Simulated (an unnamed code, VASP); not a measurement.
**Two plane-wave programs on Nb3C5**

```
Nb C
1.0
     2.11037   -5.41062    0.00000
     2.11037    5.41062    0.00000
     0.00000    0.00000    9.76470
Nb C
6 10
Direct
  0.15092 0.84908 0.46295
  0.15092 0.84908 0.03705
  0.72811 0.27189 0.25000
  0.84908 0.15092 0.53705
  0.84908 0.15092 0.96295
  0.27189 0.72811 0.75000
  0.92701 0.07299 0.31678
  0.66724 0.33276 0.45784
  0.92701 0.07299 0.18322
  0.66724 0.33276 0.04216
  0.07299 0.92701 0.68322
  0.33276 0.66724 0.54216
  0.07299 0.92701 0.81678
  0.33276 0.66724 0.95784
  0.18602 0.81398 0.25000
  0.81398 0.18602 0.75000
```

Alike in both runs: functional PBE; k mesh 8 × 8 × 4; occupations gaussian, width 0.1 eV; no spin polarisation.

The unnamed code relaxed the structure, and its values are those at the end. VASP's run is a single point on that final structure, the one shown.

|  | VASP | unnamed code |
| --- | --- | --- |
| version | VASP 6.6.1 | unnamed code |
| potentials or method | VASP PAW PBE potentials, release 64 (Nb_sv, C) | scalar-relativistic, plane waves, PAW |
| plane-wave cutoff (eV) | 520 | 420 |
| valence electrons in the cell | 118 | 118 |

VASP gave:

```
gap on the k mesh at the Fermi level (eV) : none
pressure (GPa)                            : -0.2
rms of the force components (eV/Å)        : 0.031
```

**Question.** What did the unnamed code give for the same quantities?

**Answer.** gap on the k mesh at the Fermi level (eV): none; pressure (GPa): 0.0; rms of the force components (eV/Å): 0.000.

A gap of «none» marks a metal or a gap that the smearing closes.

Run times:

|  | unnamed code | VASP |
| --- | --- | --- |
| wall time | 13 min | not given |
| run on | 1 thread | 1 core |
| processor | Arm Neoverse V2 | Intel Xeon 6975P-C (Granite Rapids) |
| launch command | `dft run input.yaml --threads 1 --pin off --max-ram 2560MiB --backend cpu --events-out ev --progress --plain --runs-dir out` | `mpirun -np 1 vasp_std > vasp.out` |

Each run was timed once on a host shared with other jobs, which can slow it. The unnamed code's time covers its whole relaxation, of 9 steps. The unnamed code was a development build.
